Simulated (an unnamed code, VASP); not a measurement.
Ba2MgTiO4 in VASP and in the unnamed code

```
CELL_PARAMETERS angstrom
2.67917 -2.68098 0.00000
2.67917 2.68098 0.00000
-0.01170 0.00000 11.17293
ATOMIC_POSITIONS crystal
Ba 0.16548 0.16548 0.54947
Ba 0.66389 0.66389 0.92743
Ti 0.66342 0.66342 0.30240
Mg 0.16321 0.16321 0.16980
O 0.16343 0.66330 0.24547
O 0.66494 0.66494 0.46589
O 0.16339 0.16339 0.99495
O 0.66330 0.16343 0.24547
```

Alike in both runs: task single point; functional PBE; k mesh 7 × 7 × 3; occupations fermi-dirac, width 0.05 eV; no spin polarisation.

```csv
,VASP,unnamed code
version,VASP 6.6.1,unnamed code
potentials or method,"VASP PAW PBE potentials, release 64 (Ba_sv, Ti_sv, Mg_sv, O)",unnamed-code PAW
plane-wave cutoff (eV),840,420
valence electrons in the cell,66,66
```

VASP gave:

```
gap on the k mesh at the Fermi level (eV)                     : none
pressure (GPa)                                                : -0.3
traceless stress, the component that is largest in VASP (GPa) : -0.12
rms of the force components (eV/Å)                            : 0.057
```

**Question.** Which values does the unnamed code return?

**Answer.** gap on the k mesh at the Fermi level (eV): none; pressure (GPa): -1.0; traceless stress, the component that is largest in VASP (GPa): 0.22; rms of the force components (eV/Å): 0.061.

Atom by atom the forces differ by 0.029 eV/Å (rms over components). A gap of «none» marks a metal or a gap that the smearing closes. With one functional, cell and mesh, what is left measures potentials, basis and numerics.

Spin-orbit coupling is off throughout.

Cost of the runs:

|  | VASP | unnamed code |
| --- | --- | --- |
| wall time | not given | 12 s |
| run on | 1 core | 4 threads |
| processor | Intel Xeon Platinum 8259CL (Skylake/Cascade Lake) | Arm Neoverse V1 |
| launch command | `mpirun -np 1 vasp_std > vasp.out` | `dft run input.yaml --threads 4 --pin off --max-ram 10240MiB --backend cpu --events-out ev --progress --plain --runs-dir out` |

Each run was timed once on a host shared with other jobs, which can slow it. A time includes anything else that the run computed. The unnamed code was a development build. These times show the scale of the cost.
